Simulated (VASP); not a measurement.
A run of VASP 6.6.1 is set up as follows.

Contents of POSCAR:

```
Pd
1.0
    0.0000000000      1.9552200248      1.9552200248
    1.9552200248      0.0000000000      1.9552200248
    1.9552200248      1.9552200248      0.0000000000
Pd
1
Direct
    0.0000000000      0.0000000000      0.0000000000
```

File INCAR.step1:

```
SYSTEM = Pd
PREC     = Accurate       ! precision mode
ENCUT    = 550            ! plane-wave cutoff, eV
ISMEAR   = 0              ! smearing method
SIGMA    = 0.1            ! smearing width, eV
LREAL    = .False.        ! projectors in reciprocal space
LASPH    = .True.         ! aspherical terms in the spheres
NELM     = 120            ! most SCF steps
NBANDS   = 11             ! bands
GGA      = PE             ! functional
ALGO     = Normal         ! electronic algorithm
EDIFF    = 1E-5           ! SCF threshold, eV
LWAVE    = .True.         ! write WAVECAR
LCHARG   = .False.        ! write CHGCAR
GGA_COMPAT= .False.
```

The input INCAR.step2:

```
SYSTEM = Pd
PREC     = Accurate       ! precision mode
ENCUT    = 550            ! plane-wave cutoff, eV
EDIFF    = 1E-6           ! SCF threshold, eV
ISMEAR   = 0              ! smearing method
SIGMA    = 0.1            ! smearing width, eV
LREAL    = .False.        ! projectors in reciprocal space
LASPH    = .True.         ! aspherical terms in the spheres
NELM     = 120            ! most SCF steps
ALGO     = Normal         ! electronic algorithm
ISIF     = 2              ! what is computed and relaxed
LWAVE    = .False.        ! write WAVECAR
LCHARG   = .True.         ! write CHGCAR
METAGGA  = R2SCAN         ! meta-GGA
LMIXTAU  = .True.       
LELF     = .True.         ! ELF
LVHAR    = .True.       
NBANDS   = 11             ! bands
ISTART   = 1            
GGA_COMPAT= .False.
```

File KPOINTS:

```
regular mesh
0
Gamma
  18 18 18
  0 0 0
```

Potentials or basis: VASP PAW PBE potentials, release 64 (Pd).

Launch:

```sh
$ cat potpaw_PBE.64/Pd/POTCAR > POTCAR
$ cp INCAR.step1 INCAR
$ mpirun -np 1 vasp_std > vasp.out
$ cp INCAR.step2 INCAR
$ mpirun -np 1 vasp_std > vasp.out
```

(1) Predict the pressure.

(2) Predict the band gap on the k mesh.

Results:

(1) 0.2 GPa.

(2) zero (bands 5 and 6 overlap by 1.64 eV).

Caveat: the PAW data sets were made with another functional, which shifts forces and pressure a little.

Cost: the r2SCAN single point behind this took 2.5 min on one MPI rank of AMD EPYC (Zen 3). The host was shared, so the time is rough.
